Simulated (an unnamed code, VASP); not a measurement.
# Hf2Si: VASP beside the unnamed code

INCAR

```
SYSTEM = Hf2Si
PREC     = Accurate       ! precision mode
ENCUT    = 600            ! plane-wave cutoff, eV
EDIFF    = 1E-7           ! SCF threshold, eV
ISMEAR   = 0              ! smearing method
SIGMA    = 0.1            ! smearing width, eV
LREAL    = .FALSE.        ! projectors in reciprocal space
LASPH    = .TRUE.         ! aspherical terms in the spheres
NELM     = 100            ! most SCF steps
ALGO     = Fast           ! electronic algorithm
ISIF     = 3              ! what is computed and relaxed
LWAVE    = .FALSE.        ! write WAVECAR
LCHARG   = .FALSE.        ! write CHGCAR
GGA      = PS             ! functional
IBRION   = 2              ! ionic algorithm
NSW      = 100            ! ionic steps
EDIFFG   = -0.005         ! ionic threshold
```

The input KPOINTS:

```
Automatic mesh
0
G
  10 10 10
  0 0 0
```

Contents of POSCAR:

```
Hf2Si
1.0
   -3.2753522240      3.2753522240      2.5828233930
    3.2753522240     -3.2753522240      2.5828233930
    3.2753522240      3.2753522240     -2.5828233930
Hf Si
4 2
Direct
    0.8435136200      0.6564863800      0.5000000000
    0.3435136200      0.8435136200      0.1870272400
    0.1564863800      0.3435136200      0.5000000000
    0.6564863800      0.1564863800      0.8129727600
    0.7500000000      0.7500000000      0.0000000000
    0.2500000000      0.2500000000      0.0000000000
```

Input for the unnamed code:

```yaml
crystal:
  lattice:
    - [-3.275352224, 3.275352224, 2.582823393]
    - [3.275352224, -3.275352224, 2.582823393]
    - [3.275352224, 3.275352224, -2.582823393]
  atoms:
    - { symbol: Hf, position: [0.84351362, 0.65648638, 0.5] }
    - { symbol: Hf, position: [0.34351362, 0.84351362, 0.18702724] }
    - { symbol: Hf, position: [0.15648638, 0.34351362, 0.5] }
    - { symbol: Hf, position: [0.65648638, 0.15648638, 0.81297276] }
    - { symbol: Si, position: [0.75, 0.75, 0.0] }
    - { symbol: Si, position: [0.25, 0.25, 0.0] }
basis:
  ecutwfc: 420
kpoints:
  mp_grid: { grid: [10, 10, 10] }
hamiltonian:
  xc: pbesol
scf:
  occupations: { method: gaussian, width: 0.1 }
output:
  forces: true
  stress: true
  eigenvalues: true
relax:
  adjacent_minimum: "off"
  f_tol: 0.005
  max_steps: 80
  cell: { stress_tol: 0.05 }
```

Alike in both runs: task relaxation of cell and atoms; functional PBEsol; k mesh 10 × 10 × 10; occupations gaussian, width 0.1 eV; no spin polarisation.

```csv
,VASP,unnamed code
version,VASP 6.6.1,unnamed code
potentials or method,"VASP PAW PBE potentials, release 64 (Hf_pv, Si)","scalar-relativistic, plane waves, PAW"
plane-wave cutoff (eV),600,420
valence electrons in the cell,48,112
```

VASP gave:

- gap on the k mesh at the Fermi level, each at its own relaxed structure (eV): none
- relaxed volume (Å³/atom): 18.15
- relaxed length of the cell vector where the two differ most in proportion (Å): 5.271

Question: Estimate the unnamed code's values.

Answer: gap on the k mesh at the Fermi level, each at its own relaxed structure (eV): none; relaxed volume (Å³/atom): 18.17; relaxed length of the cell vector where the two differ most in proportion (Å): 5.273.

VASP's potentials were made for PBE, not for PBEsol. A gap of «none» marks a metal or a gap that the smearing closes. VASP's potentials hold 48 valence electrons a cell and the unnamed code's 112, so a difference there can come from the potentials and not from the codes.

Neither program's run includes spin-orbit coupling.

Run times:

|  | VASP | unnamed code |
| --- | --- | --- |
| wall time | not given | 272 s |
| run on | 1 core | 2 threads |
| processor | Intel Xeon 6975P-C (Granite Rapids) | Intel Xeon at 2.5 GHz (Skylake/Cascade Lake) |
| launch command | `mpirun -np 1 vasp_std > vasp.out` | `dft run input.yaml --threads 2 --pin off --max-ram 5120MiB --backend cpu --events-out ev --progress --plain --runs-dir out` |

Each run was timed once on a host shared with other jobs, which can slow it. The unnamed code's time covers its whole relaxation, of 6 steps. The unnamed code was a development build. These times show the scale of the cost.
